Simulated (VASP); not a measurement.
The system is ZnS.

```
CELL_PARAMETERS angstrom
0.00000 2.69409 2.69409
2.69409 0.00000 2.69409
2.69409 2.69409 0.00000
ATOMIC_POSITIONS crystal
Zn 0.00000 0.00000 0.00000
S 0.25000 0.25000 0.25000
```

Base run:

- Program: VASP 6.6.1
- Functional: PBE0
- Potentials or basis: VASP PAW PBE potentials, release 64 (Zn, S)
- Cutoff: 520 eV
- k mesh: 6 × 6 × 6
- Occupations: gaussian, width 0.01 eV
- Spin: no spin polarisation

Its results: band gap on the k mesh 4.05 eV; pressure 1.3 GPa.

The run is repeated on the same cell with these changes: functional from PBE0 to HSE06; further incar settings from ALGO = Normal; EDIFF = 1e-06; NBANDS = 16 to ALGO = Normal; EDIFF = 1e-07; NBANDS = 16. What comes out?

Band gap on the k mesh 3.37 eV; pressure 1.6 GPa.

Caveats: the PAW data sets were made with another functional, which shifts forces and pressure a little.

Wall-clock times with 2 atoms in the input: PBE0 single point, 22 min; HSE06 single point, 29 min. They ran on one MPI rank of Intel Xeon 6975P-C (Granite Rapids). Each time covers all that its run computed. The hosts were shared with other jobs.
